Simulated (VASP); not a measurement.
# P (Im-3m) in VASP: a series of runs, part 2 of 2

VASP 6.6.1. The steps go on from the part before.

**4. Relaxation of cell and atoms, PBEsol+D3(BJ), target pressure 300 GPa, at which the enthalpy is minimised**

This run uses another cell than the first one, of 6.79 Å³/atom.

INCAR

```
  PREC = Accurate
  ENCUT = 500
  EDIFF = 1E-7
  ISMEAR = 0
  SIGMA = 0.1
  LREAL = False
  LASPH = True
  NELM = 120
  ALGO = Normal
  ISIF = 3
  LWAVE = False
  LCHARG = False
  GGA = PS
  IVDW = 12
  IBRION = 2
  NSW = 70
  EDIFFG = -0.004
  PSTRESS = 3000.0
  GGA_COMPAT = False
  NELMIN = 4
```

KPOINTS

```
regular mesh
0
Gamma
  24 24 24
```

POSCAR

```
P
1.0
   -1.1926432198      1.1926432198      1.1926432198
    1.1926432198     -1.1926432198      1.1926432198
    1.1926432198      1.1926432198     -1.1926432198
P
1
Direct
    0.0000000000      0.0000000000      0.0000000000
```

Potentials or basis: VASP PAW PBE potentials, release 64 (P).

Started as:

```
$ cat potpaw_PBE.64/P/POTCAR > POTCAR
$ mpirun -np 1 vasp_std > vasp.out
```

OUTCAR:

```text
PREC = Accurate
   ENCUT = 500
   EDIFF = 1E-7
   ISMEAR = 0
   LREAL = False
   LASPH = True
   NELM = 120
   ISIF = 3
   GGA = PS
   IVDW = 12
   IBRION = 2
   NSW = 70
   EDIFFG = -0.004
   PSTRESS = 3000.0
   NELMIN = 4
 IVDW          = 12

 ion  position               nearest neighbor table
   1  0.000  0.000  0.000-

  LATTYP: Found a body centered cubic cell.
 ALAT       =     2.3852864396

  Lattice vectors:

 A1 = (  -1.1926432198,   1.1926432198,   1.1926432198)
 A2 = (   1.1926432198,  -1.1926432198,   1.1926432198)
 A3 = (   1.1926432198,   1.1926432198,  -1.1926432198)

Analysis of symmetry for initial positions (statically):
=====================================================================
 Subroutine PRICEL returns:
 Original cell was already a primitive cell.

 Routine SETGRP: Setting up the symmetry group for a
 body centered cubic supercell.

 Subroutine GETGRP returns: Found 48 space group operations
 (whereof 48 operations were pure point group operations)
 out of a pool of 48 trial point group operations.

The static configuration has the point symmetry O_h .

Analysis of symmetry for dynamics (positions and initial velocities):
=====================================================================
 Subroutine PRICEL returns:
[... 139 lines left out ...]
 non-spin polarized calculation
 Gauss-broadening in eV      SIGMA  =   0.10
  energy-cutoff  :      500.00
  volume of cell :        6.79
 maximum number of plane-waves:       180
   NGX =  7   NGY =  7   NGZ =  7

--------------------------------------- Ionic step        1  -------------------------------------------

 number of electron       4.9999999 magnetization

 Free energy of the ion-electron system (eV)
  ---------------------------------------------------
  ext. energy  EPLUGINS =         0.00000000
  ---------------------------------------------------
  free energy    TOTEN  =        -1.46758729 eV

  energy without entropy =       -1.46620340  energy(sigma->0) =       -1.46689534

------------------------ aborting loop because EDIFF is reached ----------------------------------------

 Edisp (eV)   -0.84636

 E8    (eV) :    -0.5033
[... 73 lines left out ...]
--------------------------------------- Ionic step        3  -------------------------------------------

 number of electron       4.9999999 magnetization

 Free energy of the ion-electron system (eV)
  ---------------------------------------------------
  ext. energy  EPLUGINS =         0.00000000
  ---------------------------------------------------
  free energy    TOTEN  =        -1.44610455 eV

  energy without entropy =       -1.44471777  energy(sigma->0) =       -1.44541116

 E-fermi :  24.2771     XC(G=0): -15.0761

 val. band max:       24.2558734524   @ k =  -0.4583   0.5000   0.4167
 cond. band min:      24.2837830677   @ k =  -0.3750   0.4583   0.0833
 fundamental gap:      0.0279096154
 Fermi energy:        24.2770854068

 k-point     1 :       0.0000    0.0000    0.0000
  band No.  band energies     occupation
      1      -2.4669      2.00000
      2      38.8160      0.00000
      3      38.8160      0.00000
      4      38.8160      0.00000
      5      42.7349      0.00000
      6      42.7349      0.00000
[... 199 lines left out ...]
 k-point    24 :       0.4583    0.0417    0.0000
  band No.  band energies     occupation
      1       8.5072      2.00000
      2      11.1143      2.00000
      3      29.0888      0.00000
      4      31.1568      0.00000
      5      35.0979      0.00000
      6      38.2471      0.00000

 [... further k-points ...]

------------------------ aborting loop because EDIFF is reached ----------------------------------------

 Edisp (eV)   -0.84772

 E8    (eV) :    -0.5041
[... 28 lines left out ...]
  energy  without entropy=       -2.2924361751  energy(sigma->0) =       -2.29312957

  enthalpy is  TOTEN    =        10.3918013763 eV   P V=       12.6856243346

 reached required accuracy - stopping structural energy minimisation
```

OSZICAR:

```text
N       E                     dE             d eps       ncg     rms          rms(c)
DAV:   1     0.400710310445E+01    0.40071E+01   -0.26464E+03  6018   0.632E+02
[... 19 lines left out ...]
       N       E                     dE             d eps       ncg     rms          rms(c)
DAV:   1    -0.144633498813E+01   -0.12174E+00   -0.11726E-02  6066   0.842E-01    0.335E-01
DAV:   2    -0.144618596261E+01    0.14903E-03   -0.71135E-05  5700   0.100E-01    0.180E-01
DAV:   3    -0.144610586842E+01    0.80094E-04   -0.74788E-05  5682   0.726E-02    0.220E-02
DAV:   4    -0.144610539335E+01    0.47508E-06   -0.88200E-08  6828   0.384E-03    0.102E-02
DAV:   5    -0.144610453451E+01    0.85884E-06   -0.12206E-07  4194   0.311E-03    0.434E-04
DAV:   6    -0.144610455310E+01   -0.18589E-07   -0.11991E-09  2736   0.413E-04
   3 F= 0.10391801E+02 E0= 0.10392495E+02  d E =-.585215E-04
```

Run time: 18 s. Hardware: 1 thread of Intel Xeon 8481C, shared host; peak memory 0.13 GiB.

Results:

* Free energy: -2.2938 eV
* Relaxed volume: 6.77 Å³/atom
* Relaxed cell: a = 2.065 Å, b = 2.065 Å, c = 2.065 Å, α = 109.47°, β = 109.47°, γ = 109.47°
* Space group after relaxing (to 0.1 Å): Im-3m (No. 229)
* Energy change on relaxing (the run minimises the enthalpy): +20.1 meV/atom
* Ionic steps: 3
* Pressure after relaxing: 300.0 GPa
* Band gap on the k mesh: zero (an odd number of electrons rules out a gap without spin polarisation)
* Dispersion energy per atom: -0.848 eV

The path:
```csv
step,energy change (eV),largest force (eV/Å),pressure (GPa),volume (Å³)
1,0.0000,0.0000,298.30,6.79
2,0.1340,0.0000,309.72,6.72
3,0.0201,0.0000,300.01,6.77
```

Final structure:
```yaml
crystal:
  lattice:
    - [-1.19201, 1.19201, 1.19201]
    - [1.19201, -1.19201, 1.19201]
    - [1.19201, 1.19201, -1.19201]
  atoms:
    - { symbol: P, position: [0.00000, 0.00000, 0.00000] }
```

Caveat: the cell is relaxed towards a set pressure, so the run minimises the enthalpy, not the energy; the PAW data sets were made with another functional, which shifts forces and pressure a little; an odd number of electrons without spin polarisation forces a metal; a magnetic or distorted state may lie lower.

**5. Single point, PBEsol+D3(BJ)**

This run uses another cell than the first one, of 7.56 Å³/atom.

INCAR

```
SYSTEM = P
ALGO = Normal ; EDIFF = 1E-6
ENCUT = 500 ; GGA = PS
GGA_COMPAT = .False. ; ISIF = 2
ISMEAR = 0 ; IVDW = 12
LASPH = .True. ; LCHARG = .False.
LREAL = .False. ; LWAVE = .False.
NBANDS = 8 ; NELM = 120
PREC = Accurate ; SIGMA = 0.1
```

KPOINTS

```
k-points
0
Gamma
  24 24 24
  0 0 0
```

POSCAR

```
P
1.0
   -1.2366331793      1.2366331793      1.2366331793
    1.2366331793     -1.2366331793      1.2366331793
    1.2366331793      1.2366331793     -1.2366331793
P
1
Direct
    0.0000000000      0.0000000000      0.0000000000
```

Potentials or basis: VASP PAW PBE potentials, release 64 (P).

Started as:

```
$ cat potpaw_PBE.64/P/POTCAR > POTCAR
$ mpirun -np 1 vasp_std > vasp.out
```

OUTCAR:

```text
SYSTEM = P
   EDIFF = 1E-6
   ENCUT = 500
   GGA = PS
   ISIF = 2
   ISMEAR = 0
   IVDW = 12
   LASPH = .True.
   LREAL = .False.
   NELM = 120
   PREC = Accurate
 IVDW          = 12

 ion  position               nearest neighbor table
   1  0.000  0.000  0.000-

  LATTYP: Found a body centered cubic cell.
 ALAT       =     2.4732663586

  Lattice vectors:

 A1 = (  -1.2366331793,   1.2366331793,   1.2366331793)
 A2 = (   1.2366331793,  -1.2366331793,   1.2366331793)
 A3 = (   1.2366331793,   1.2366331793,  -1.2366331793)

Analysis of symmetry for initial positions (statically):
=====================================================================
 Subroutine PRICEL returns:
 Original cell was already a primitive cell.

 Routine SETGRP: Setting up the symmetry group for a
 body centered cubic supercell.

 Subroutine GETGRP returns: Found 48 space group operations
 (whereof 48 operations were pure point group operations)
 out of a pool of 48 trial point group operations.

The static configuration has the point symmetry O_h .

Analysis of symmetry for dynamics (positions and initial velocities):
=====================================================================
 Subroutine PRICEL returns:
 Original cell was already a primitive cell.

 Routine SETGRP: Setting up the symmetry group for a
 body centered cubic supercell.

 Subroutine GETGRP returns: Found 48 space group operations
 (whereof 48 operations were pure point group operations)
 out of a pool of 48 trial point group operations.

The dynamic configuration has the point symmetry O_h .

 Subroutine INISYM returns: Found 48 space group operations
 (whereof 48 operations are pure point group operations),
 and found     1 'primitive' translations

----------------------------------------------------------------------------------------

                                     Primitive cell

[... 109 lines left out ...]
  volume/ion in A,a.u.               =       7.56        51.05
  Fermi-wavevector in a.u.,A,eV,Ry     =   1.426058  2.694859 27.669382  2.033642
  Thomas-Fermi vector in A             =   2.546376
   LORBIT       =      0    0 simple, 1 ext, 2 COOP (PROOUT), +10 PAW based schemes
   GGA     = PS    functional components
   LHFCALC =     F    Hartree Fock is set to
   AEXX    =    0.0000 exact exchange contribution
   IVDW    =    12    specifies the selected vdW correction
   LEPSILON=     F    determine dielectric tensor
   LRPA    =     F    only Hartree local field effects (RPA)
 non-spin polarized calculation
 Gauss-broadening in eV      SIGMA  =   0.10
  energy-cutoff  :      500.00
  volume of cell :        7.56
 maximum number of plane-waves:       202
   NGX =  7   NGY =  7   NGZ =  7

 number of electron       5.0000000 magnetization

 Free energy of the ion-electron system (eV)
  ---------------------------------------------------
  ext. energy  EPLUGINS =         0.00000000
  ---------------------------------------------------
  free energy    TOTEN  =        -2.74983019 eV

  energy without entropy =       -2.74839684  energy(sigma->0) =       -2.74911351

 E-fermi :  21.7352     XC(G=0): -14.5337

 val. band max:       21.7211849931   @ k =  -0.2500   0.2500   0.0417
 cond. band min:      21.7419036173   @ k =  -0.2917   0.2917   0.2500
 fundamental gap:      0.0207186242
 Fermi energy:        21.7352228561

 k-point     1 :       0.0000    0.0000    0.0000
  band No.  band energies     occupation
      1      -3.2535      2.00000
      2      35.7364      0.00000
      3      35.7364      0.00000
      4      35.7364      0.00000
      5      37.8004      0.00000
      6      37.8004      0.00000
      7      37.8004      0.00000
      8      41.5873      0.00000
[... 243 lines left out ...]
 k-point    24 :       0.4583    0.0417   -0.0000
  band No.  band energies     occupation
      1       7.1262      2.00000
      2       9.3135      2.00000
      3      26.3074      0.00000
      4      28.0075      0.00000
      5      31.7285      0.00000
      6      34.5132      0.00000
      7      47.6343      0.00000
      8      49.8487      0.00000

 [... further k-points ...]

------------------------ aborting loop because EDIFF is reached ----------------------------------------

 Edisp (eV)   -0.75863

 E8    (eV) :    -0.4512

  FORCE on cell =-STRESS in cart. coord.  units (eV):
  Direction    XX          YY          ZZ          XY          YZ          ZX
  --------------------------------------------------------------------------------------
  -------------------------------------------------------------------------------------
  Total       9.40417     9.40417     9.40417    -0.00000    -0.00000     0.00000
  in kB    1991.81309  1991.81309  1991.81309    -0.00000    -0.00000     0.00000
  external pressure =     1991.81 kB  Pullay stress =        0.00 kB

 VOLUME and BASIS-vectors are now :
 -----------------------------------------------------------------------------
  energy-cutoff  :      500.00
  volume of cell :        7.56
      direct lattice vectors                 reciprocal lattice vectors
    -1.236633179  1.236633179  1.236633179     0.000000000  0.404323617  0.404323617
     1.236633179 -1.236633179  1.236633179     0.404323617  0.000000000  0.404323617
     1.236633179  1.236633179 -1.236633179     0.404323617  0.404323617  0.000000000

 POSITION                                       TOTAL-FORCE (eV/Angst)
 -----------------------------------------------------------------------------------
      0.00000      0.00000      0.00000         0.000000      0.000000     -0.000000
 -----------------------------------------------------------------------------------
    total drift:                               -0.000000     -0.000000      0.000000

  FREE ENERGIE OF THE ION-ELECTRON SYSTEM (eV)
  ---------------------------------------------------
  free  energy   TOTEN  =        -3.5084560572 eV

  energy  without entropy=       -3.5070227074  energy(sigma->0) =       -3.50773938
```

Wall time 6.2 s (1 thread of Intel Xeon Platinum 8375C at 2.90GHz (Ice Lake), shared host); peak memory 0.13 GiB.

What came out:

* Free energy: -3.5085 eV
* Pressure: 199.2 GPa
* Band gap on the k mesh: zero (an odd number of electrons rules out a gap without spin polarisation)
* Dispersion energy per atom: -0.759 eV

Caveat: the cell stands under pressure; the PAW data sets were made with another functional, which shifts forces and pressure a little; an odd number of electrons without spin polarisation forces a metal; a magnetic or distorted state may lie lower.

**6. The runs side by side**

| task | cell | gap on the mesh (eV) | pressure (GPa) |
| --- | --- | --- | --- |
| single point | a = 2.010 Å, angles 109.5°, 1 atom | none | 397.4 |
| relaxation of cell and atoms | relaxed to 400 GPa from a = 2.066 Å, angles 109.5°, 1 atom | none | 400.0 |
| relaxation of cell and atoms | relaxed to 300 GPa from a = 2.066 Å, angles 109.5°, 1 atom | none | 300.0 |
| single point | a = 2.142 Å, angles 109.5°, 1 atom | none | 199.2 |

Alike in all rows: level PBEsol+D3(BJ); potentials or basis VASP PAW PBE potentials, release 64 (P); no spin polarisation; k mesh 24 × 24 × 24; cutoff (eV) 500; smearing gaussian 0.1 eV.

Caveats: the PAW data sets were made with another functional, which shifts forces and pressure a little; an odd number of electrons without spin polarisation forces a metal; a magnetic or distorted state may lie lower; the cell stands under pressure (at least some runs); the cell is relaxed towards a set pressure, so the run minimises the enthalpy, not the energy (at least some runs).

Absolute energies hang on the potentials; compare differences alone.

The gap in the log of VASP goes by the Fermi energy; the results here count the filled bands.